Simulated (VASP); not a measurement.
# EuO (Fm-3m) in VASP: single point with LDA+U

Aim: the single point of EuO with LDA+U.

Program: VASP 6.6.1. These are calculated values, not measurements. Logs are shortened: lines on timing, memory, paths and dates and some standing lists are left out, and cuts for length are marked.

## 1. The cell of the first run

Symmetry: Fm-3m, No. 225, cubic system. Conventional cell: a = 5.144 Å, b = 5.144 Å, c = 5.144 Å, α = 90.00°, β = 90.00°, γ = 90.00°. Within 3.4 Å of Eu (site symmetry m-3m) lie 6 O at 2.57 Å. O (site symmetry m-3m) has 6 Eu at 2.57 Å within 3.4 Å.

## 2. Single point, LDA+U

Input file INCAR:

```
PREC = Accurate ; ENCUT = 600
EDIFF = 1E-6 ; ISMEAR = 0
SIGMA = 0.05 ; LREAL = F
LASPH = T ; NELM = 200
ALGO = Normal ; ISIF = 2
LWAVE = F ; LCHARG = F
LMAXMIX = 6 ; LDAU = T
LDAUTYPE = 2 ; LDAUL = 3 -1
LDAUU = 6 0 ; LDAUJ = 0 0
LDAUPRINT = 1 ; GGA = CA
NBANDS = 18 ; GGA_COMPAT = F
```

Input file KPOINTS:

```
regular mesh
0
Gamma
  10 10 10
```

Input file POSCAR:

```
EuO
1.0
    0.0000000000      2.5719519658      2.5719519658
    2.5719519658      0.0000000000      2.5719519658
    2.5719519658      2.5719519658      0.0000000000
Eu O
1 1
Direct
    0.5000000000      0.5000000000      0.5000000000
    0.0000000000      0.0000000000      0.0000000000
```

Potentials or basis: VASP PAW PBE potentials, release 64 (Eu, O).

Launch:

```bash
> cat potpaw_PBE.64/Eu/POTCAR potpaw_PBE.64/O/POTCAR > POTCAR
> mpirun -np 1 vasp_std > vasp.out
```

OUTCAR:

```text
PREC = Accurate
   ENCUT = 600
   EDIFF = 1E-6
   ISMEAR = 0
   LREAL = F
   LASPH = T
   NELM = 200
   ISIF = 2
   GGA = CA

 ion  position               nearest neighbor table
   1  0.500  0.500  0.500-   2 2.57   2 2.57   2 2.57   2 2.57   2 2.57   2 2.57
   2  0.000  0.000  0.000-   1 2.57   1 2.57   1 2.57   1 2.57   1 2.57   1 2.57

  LATTYP: Found a face centered cubic cell.
 ALAT       =     5.1439039316

  Lattice vectors:

 A1 = (   0.0000000000,   2.5719519658,   2.5719519658)
 A2 = (   2.5719519658,   0.0000000000,   2.5719519658)
 A3 = (   2.5719519658,   2.5719519658,   0.0000000000)

Analysis of symmetry for initial positions (statically):
=====================================================================
 Subroutine PRICEL returns:
 Original cell was already a primitive cell.

 Routine SETGRP: Setting up the symmetry group for a
 face centered cubic supercell.

 Subroutine GETGRP returns: Found 48 space group operations
 (whereof 48 operations were pure point group operations)
 out of a pool of 48 trial point group operations.

The static configuration has the point symmetry O_h .

Analysis of symmetry for dynamics (positions and initial velocities):
=====================================================================
 Subroutine PRICEL returns:
 Original cell was already a primitive cell.

 Routine SETGRP: Setting up the symmetry group for a
 face centered cubic supercell.

 Subroutine GETGRP returns: Found 48 space group operations
 (whereof 48 operations were pure point group operations)
 out of a pool of 48 trial point group operations.

The dynamic configuration has the point symmetry O_h .

 Subroutine INISYM returns: Found 48 space group operations
 (whereof 48 operations are pure point group operations),
 and found     1 'primitive' translations

----------------------------------------------------------------------------------------

                                     Primitive cell

  volume of cell :      34.0266

  direct lattice vectors                    reciprocal lattice vectors
     0.000000000  2.571951966  2.571951966    -0.194404875  0.194404875  0.194404875
     2.571951966  0.000000000  2.571951966     0.194404875 -0.194404875  0.194404875
     2.571951966  2.571951966  0.000000000     0.194404875  0.194404875 -0.194404875

  length of vectors
     3.637289352  3.637289352  3.637289352     0.336719120  0.336719120  0.336719120

  position of ions in fractional coordinates (direct lattice)
     0.500000000  0.500000000  0.500000000
     0.000000000  0.000000000  0.000000000

  ion indices of the primitive-cell ions
   primitive index   ion index
                 1           1
                 2           2

----------------------------------------------------------------------------------------

 KPOINTS: regular mesh

Automatic generation of k-mesh.
 Grid dimensions read from file:
 generate k-points for:   10   10   10

 Generating k-lattice:

  Cartesian coordinates                     Fractional coordinates (reciprocal lattice)
    -0.019440487  0.019440487  0.019440487     0.100000000  0.000000000  0.000000000
     0.019440487 -0.019440487  0.019440487     0.000000000  0.100000000  0.000000000
     0.019440487  0.019440487 -0.019440487     0.000000000  0.000000000  0.100000000

  Length of vectors
     0.033671912  0.033671912  0.033671912

  Shift w.r.t. Gamma in fractional coordinates (k-lattice)
     0.000000000  0.000000000  0.000000000

 Subroutine IBZKPT returns following result:
 ===========================================

 Found     47 irreducible k-points:

 Following reciprocal coordinates:
            Coordinates               Weight
  0.000000  0.000000  0.000000      1.000000
  0.100000  0.000000  0.000000      8.000000
  0.200000  0.000000  0.000000      8.000000
  0.300000  0.000000  0.000000      8.000000
  0.400000  0.000000  0.000000      8.000000
  0.500000  0.000000  0.000000      4.000000
[... 16 lines left out ...]
  0.300000  0.300000  0.000000      6.000000
  0.400000  0.300000  0.000000     24.000000
 [... further k-points ...]
   k-points           NKPTS =     47   k-points in BZ     NKDIM =     47   number of bands    NBANDS=     18
   number of dos      NEDOS =    301   number of ions     NIONS =      2
   total plane-waves  NPLWV =  27000
   dimension x,y,z NGX =    30 NGY =   30 NGZ =   30
   dimension x,y,z NGXF=    60 NGYF=   60 NGZF=   60
   ions per type =               1   1
   NGX,Y,Z   is equivalent  to a cutoff of  13.71, 13.71, 13.71 a.u.
   NGXF,Y,Z  is equivalent  to a cutoff of  27.42, 27.42, 27.42 a.u.
 SYSTEM =  unknown system
   PREC   = accura    normal or accurate (medium, high low for compatibility)
   ISTART =      0    job   : 0-new  1-cont  2-samecut
   ICHARG =      2    charge: 1-file 2-atom 10-const
   ISPIN  =      1    spin polarized calculation?
   LNONCOLLINEAR =      F non collinear calculations
   LSORBIT =      F    spin-orbit coupling
   LASPH  =      T    aspherical Exc in radial PAW
   ENCUT  =  600.0 eV  44.10 Ry    6.64 a.u.   7.26  7.26  7.26*2*pi/ulx,y,z
   NELM   =    200;   NELMIN=  2; NELMDL= -5     # of ELM steps
   EDIFF  = 0.1E-05   stopping-criterion for ELM
   LREAL  =      F    real-space projection
   EDIFFG = 0.1E-04   stopping-criterion for IOM
   NSW    =      0    number of steps for IOM
   IBRION =     -1    ionic relax: 0-MD 1-quasi-New 2-CG
   NFREE  =      0    steps in history (QN), initial steepest desc. (CG)
   ISIF   =      2    stress and relaxation
   ISYM   =      2    0-nonsym 1-usesym 2-fastsym
   POTIM  = 0.5000    time-step for ionic-motion
   TEBEG  =    0.0;   TEEND  =   0.0 temperature during run
   PSTRESS=    0.0 pullay stress
   NELECT =      23.0000    total number of electrons
   NUPDOWN=      -1.0000    fix difference up-down
   EMIN   =  10.00;   EMAX   =-10.00  energy-range for DOS
   EFERMI =   0.00;   METHOD = LEGACY
   ISMEAR =     0;   SIGMA  =   0.05  broadening in eV -4-tet -1-fermi 0-gaus
   EFERMI_NEDOS =   21; number of points for ismear=-14 and -15
   IALGO  =     38    algorithm
   IMIX   =      4    mixing-type and parameters
     AMIX     =   0.40;   BMIX     =  1.00
     AMIX_MAG =   1.60;   BMIX_MAG =  1.00
  volume/ion in A,a.u.               =      17.01       114.81
  Fermi-wavevector in a.u.,A,eV,Ry     =   1.436739  2.715043 28.085410  2.064219
  Thomas-Fermi vector in A             =   2.555894
   LORBIT       =      0    0 simple, 1 ext, 2 COOP (PROOUT), +10 PAW based schemes
 LDA+U is selected, type is set to LDAUTYPE =  2
   angular momentum for each species LDAUL =     3   -1
   U (eV)           for each species LDAUU =   6.0  0.0
   J (eV)           for each species LDAUJ =   0.0  0.0
   GGA     = CA    functional components
   LHFCALC =     F    Hartree Fock is set to
   AEXX    =    0.0000 exact exchange contribution
   IVDW    =     0    specifies the selected vdW correction
   LEPSILON=     F    determine dielectric tensor
   LRPA    =     F    only Hartree local field effects (RPA)
 non-spin polarized calculation
 Gauss-broadening in eV      SIGMA  =   0.05
  energy-cutoff  :      600.00
  volume of cell :       34.03
 maximum number of plane-waves:      1158
 NGX is ok and might be reduce to    30
   NGX = 15   NGY = 15   NGZ = 15

atom =   1  type =  1  l = 3

 onsite density matrix

spin component  1

  0.3927  0.0000 -0.4608  0.0000  0.0000 -0.0000  0.0000
  0.0000  0.0308 -0.0000  0.0000  0.0000 -0.0000  0.0000
 -0.4608 -0.0000  0.6307 -0.0000 -0.0000  0.0000 -0.0000
  0.0000  0.0000 -0.0000  0.0358  0.0000 -0.0000 -0.0000
  0.0000  0.0000 -0.0000  0.0000  0.6307 -0.0000  0.4608
 -0.0000 -0.0000  0.0000 -0.0000 -0.0000  0.9876  0.0000
  0.0000  0.0000 -0.0000 -0.0000  0.4608  0.0000  0.3927

spin component  2

  0.3927  0.0000 -0.4608  0.0000  0.0000 -0.0000  0.0000
  0.0000  0.0308 -0.0000  0.0000  0.0000 -0.0000  0.0000
 -0.4608 -0.0000  0.6307 -0.0000 -0.0000  0.0000 -0.0000
  0.0000  0.0000 -0.0000  0.0358  0.0000 -0.0000 -0.0000
  0.0000  0.0000 -0.0000  0.0000  0.6307 -0.0000  0.4608
 -0.0000 -0.0000  0.0000 -0.0000 -0.0000  0.9876  0.0000
  0.0000  0.0000 -0.0000 -0.0000  0.4608  0.0000  0.3927

 occupancies and eigenvectors

  o =  0.0308  v =  0.0000 -1.0000 -0.0000 -0.0000  0.0000 -0.0000 -0.0000  0.0000  0.0000  0.0000  0.0000  0.0000  0.0000  0.0000      0.0000  0.0000  0.0000  0.0000  0.0000  0.0000  0.0000  0.0000  0.0000  0.0000  0.0000  0.0000  0.0000  0.0000
  o =  0.0308  v =  0.0000  0.0000  0.0000  0.0000  0.0000  0.0000  0.0000  0.0000 -1.0000 -0.0000 -0.0000  0.0000 -0.0000 -0.0000      0.0000  0.0000  0.0000  0.0000  0.0000  0.0000  0.0000  0.0000  0.0000  0.0000  0.0000  0.0000  0.0000  0.0000
  o =  0.0358  v =  0.0000  0.0000 -0.0000 -1.0000  0.0000 -0.0000 -0.0000  0.0000  0.0000  0.0000  0.0000  0.0000  0.0000  0.0000      0.0000  0.0000  0.0000  0.0000  0.0000  0.0000  0.0000  0.0000  0.0000  0.0000  0.0000  0.0000  0.0000  0.0000
  o =  0.0358  v =  0.0000  0.0000  0.0000  0.0000  0.0000  0.0000  0.0000  0.0000  0.0000 -0.0000 -1.0000  0.0000 -0.0000 -0.0000      0.0000  0.0000  0.0000  0.0000  0.0000  0.0000  0.0000  0.0000  0.0000  0.0000  0.0000  0.0000  0.0000  0.0000
  o =  0.0358  v =  0.0000  0.0000  0.0000  0.0000  0.0000  0.0000  0.0000 -0.7906  0.0000 -0.6124  0.0000  0.0000 -0.0000  0.0000      0.0000  0.0000  0.0000  0.0000  0.0000  0.0000  0.0000  0.0000  0.0000  0.0000  0.0000  0.0000  0.0000  0.0000
  o =  0.0358  v = -0.7906  0.0000 -0.6124  0.0000  0.0000 -0.0000  0.0000  0.0000  0.0000  0.0000  0.0000  0.0000  0.0000  0.0000      0.0000  0.0000  0.0000  0.0000  0.0000  0.0000  0.0000  0.0000  0.0000  0.0000  0.0000  0.0000  0.0000  0.0000
  o =  0.0358  v =  0.0000  0.0000 -0.0000  0.0000  0.6124 -0.0000 -0.7906  0.0000  0.0000  0.0000  0.0000  0.0000  0.0000  0.0000      0.0000  0.0000  0.0000  0.0000  0.0000  0.0000  0.0000  0.0000  0.0000  0.0000  0.0000  0.0000  0.0000  0.0000
  o =  0.0358  v =  0.0000  0.0000  0.0000  0.0000  0.0000  0.0000  0.0000  0.0000  0.0000 -0.0000  0.0000  0.6124 -0.0000 -0.7906      0.0000  0.0000  0.0000  0.0000  0.0000  0.0000  0.0000  0.0000  0.0000  0.0000  0.0000  0.0000  0.0000  0.0000
  o =  0.9876  v =  0.0000  0.0000  0.0000  0.0000  0.0000  0.0000  0.0000  0.0000  0.0000  0.0000 -0.0000 -0.0000 -1.0000 -0.0000      0.0000  0.0000  0.0000  0.0000  0.0000  0.0000  0.0000  0.0000  0.0000  0.0000  0.0000  0.0000  0.0000  0.0000
  o =  0.9876  v =  0.0000  0.0000  0.0000 -0.0000 -0.0000 -1.0000 -0.0000  0.0000  0.0000  0.0000  0.0000  0.0000  0.0000  0.0000      0.0000  0.0000  0.0000  0.0000  0.0000  0.0000  0.0000  0.0000  0.0000  0.0000  0.0000  0.0000  0.0000  0.0000
  o =  0.9876  v =  0.0000  0.0000  0.0000  0.0000  0.0000  0.0000  0.0000  0.0000 -0.0000 -0.0000 -0.0000 -0.7906  0.0000 -0.6124      0.0000  0.0000  0.0000  0.0000  0.0000  0.0000  0.0000  0.0000  0.0000  0.0000  0.0000  0.0000  0.0000  0.0000
  o =  0.9876  v =  0.0000 -0.0000 -0.0000 -0.0000 -0.7906  0.0000 -0.6124  0.0000  0.0000  0.0000  0.0000  0.0000  0.0000  0.0000      0.0000  0.0000  0.0000  0.0000  0.0000  0.0000  0.0000  0.0000  0.0000  0.0000  0.0000  0.0000  0.0000  0.0000
  o =  0.9876  v = -0.6124  0.0000  0.7906 -0.0000 -0.0000  0.0000 -0.0000  0.0000  0.0000  0.0000  0.0000  0.0000  0.0000  0.0000      0.0000  0.0000  0.0000  0.0000  0.0000  0.0000  0.0000  0.0000  0.0000  0.0000  0.0000  0.0000  0.0000  0.0000
  o =  0.9876  v =  0.0000  0.0000  0.0000  0.0000  0.0000  0.0000  0.0000 -0.6124  0.0000  0.7906 -0.0000 -0.0000  0.0000 -0.0000      0.0000  0.0000  0.0000  0.0000  0.0000  0.0000  0.0000  0.0000  0.0000  0.0000  0.0000  0.0000  0.0000  0.0000

 number of electron      22.9999995 magnetization

 Free energy of the ion-electron system (eV)
  ---------------------------------------------------
  ext. energy  EPLUGINS =         0.00000000
  ---------------------------------------------------
  free energy    TOTEN  =       -14.01049615 eV

  energy without entropy =      -14.00697826  energy(sigma->0) =      -14.00873720

 E-fermi :   4.9898     XC(G=0): -11.5223

 val. band max:        4.9840645199   @ k =   0.2000   0.1000   0.0000
 cond. band min:       5.0175108150   @ k =  -0.2000   0.2000   0.0000
 fundamental gap:      0.0334462951
 Fermi energy:         4.9898403123

 k-point     1 :       0.0000    0.0000    0.0000
  band No.  band energies     occupation
      1     -37.2093      2.00000
      2     -15.6774      2.00000
      3     -15.6774      2.00000
      4     -15.6774      2.00000
      5     -14.1403      2.00000
      6       0.2933      2.00000
[... 481 lines left out ...]
      5     -13.6121      2.00000
      6      -0.5196      2.00000
[... 10 lines left out ...]
     17       7.3798      0.00000
     18       9.4552      0.00000

 [... further k-points ...]

------------------------ aborting loop because EDIFF is reached ----------------------------------------

  FORCE on cell =-STRESS in cart. coord.  units (eV):
  Direction    XX          YY          ZZ          XY          YZ          ZX
  --------------------------------------------------------------------------------------
  -------------------------------------------------------------------------------------
  Total       -4.4485507     -4.4485507     -4.4485507     -0.0000000      0.0000000     -0.0000000
  in kB     -209.4645678   -209.4645678   -209.4645678     -0.0000000      0.0000000     -0.0000000
  external PRESSURE =    -209.4645678 kB  Pullay stress =       0.0000000 kB

 VOLUME and BASIS-vectors are now :
 -----------------------------------------------------------------------------
  energy-cutoff  :      600.00
  volume of cell :       34.03
      direct lattice vectors                 reciprocal lattice vectors
     0.000000000  2.571951966  2.571951966    -0.194404875  0.194404875  0.194404875
     2.571951966  0.000000000  2.571951966     0.194404875 -0.194404875  0.194404875
     2.571951966  2.571951966  0.000000000     0.194404875  0.194404875 -0.194404875

 POSITION                                       TOTAL-FORCE (eV/Angst)
 -----------------------------------------------------------------------------------
      2.57195      2.57195      2.57195         0.000000      0.000000      0.000000
      0.00000      0.00000      0.00000        -0.000000     -0.000000     -0.000000
 -----------------------------------------------------------------------------------
    total drift:                                0.000000     -0.000000      0.000000

  FREE ENERGIE OF THE ION-ELECTRON SYSTEM (eV)
  ---------------------------------------------------
  free  energy   TOTEN  =       -14.0104961484 eV

  energy  without entropy=      -14.0069782564  energy(sigma->0) =      -14.00873720
```

Wall time 2.4 min (1 thread of Intel Xeon 6975P-C (Granite Rapids), shared host); peak memory 0.2 GiB.

What came out:

```
Free energy            : -14.0105 eV
Pressure               : -20.9 GPa
Band gap on the k mesh : zero (an odd number of electrons rules out a gap without spin polarisation)
```

Eigenvalues of the final occupation matrices:
```tsv
site	spin	trace	eigenvalues
site 1 f	1	3.10	0.03 0.04 0.04 0.04 0.99 0.99 0.99
site 1 f	2	3.10	0.03 0.04 0.04 0.04 0.99 0.99 0.99
```

Caveat: the cell stands under tension; the PAW data sets were made with another functional, which shifts forces and pressure a little; spin-orbit coupling is left out, which moves the levels of the heavy elements; an odd number of electrons without spin polarisation forces a metal; a magnetic or distorted state may lie lower; the run has no spin polarisation; U without spin polarisation on a metal has little footing. Spin polarisation is off, so any magnetic state and its effect on volume and gap are missing.
